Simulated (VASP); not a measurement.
A run of VASP 6.6.1 is set up as follows.

Contents of POSCAR:

```
Ni
1.0
    0.0000000000      1.7780947537      1.7780947537
    1.7780947537      0.0000000000      1.7780947537
    1.7780947537      1.7780947537      0.0000000000
Ni
1
Direct
    0.0000000000      0.0000000000      0.0000000000
```

Contents of INCAR.step1:

```
SYSTEM = Ni
PREC = Accurate
ENCUT = 510
EDIFF = 1E-5
ISMEAR = -1
SIGMA = 0.1
LREAL = .FALSE.
LASPH = .TRUE.
NELM = 120
ALGO = Normal
ISIF = 2
LWAVE = .TRUE.
GGA = PE
NBANDS = 15
GGA_COMPAT = .FALSE.
```

File INCAR.step2:

```
SYSTEM = Ni
PREC = Accurate
ENCUT = 510
EDIFF = 1E-6
ISMEAR = -1
SIGMA = 0.1
LREAL = .FALSE.
LASPH = .TRUE.
NELM = 120
ALGO = Normal
ISIF = 2
LWAVE = .FALSE.
LCHARG = .TRUE.
GGA = PE
LHFCALC = .TRUE.
HFSCREEN = 0.2079
PRECFOCK = Normal
LELF = .TRUE.
LVHAR = .TRUE.
ISTART = 1
NBANDS = 15
GGA_COMPAT = .FALSE.
```

The input KPOINTS:

```
regular mesh
0
G
  6 6 6
  0 0 0
```

Potentials or basis: VASP PAW PBE potentials, release 64 (Ni_sv_GW).

The run is started by

```sh
$ cat potpaw_PBE.64/Ni_sv_GW/POTCAR > POTCAR
$ cp INCAR.step1 INCAR
$ mpirun -np 1 vasp_std > vasp.out
$ cp INCAR.step2 INCAR
$ mpirun -np 1 vasp_std > vasp.out
```

(1) What does it give for the band gap on the k mesh?

(2) Predict the pressure.

## Answers

(1) zero (bands 9 and 10 overlap by 2.03 eV).

(2) -17.4 GPa.

Caveat: the k points lie up to 0.51 Å⁻¹ apart, too coarse for converged energies and pressures of a metal; the PAW data sets were made with another functional, which shifts forces and pressure a little; the run has no spin polarisation.

Run time: the HSE06 single point behind this took 7.8 min of wall time on one MPI rank of Intel Xeon 6975P-C (Granite Rapids). The host was shared with other jobs, which can slow a run.
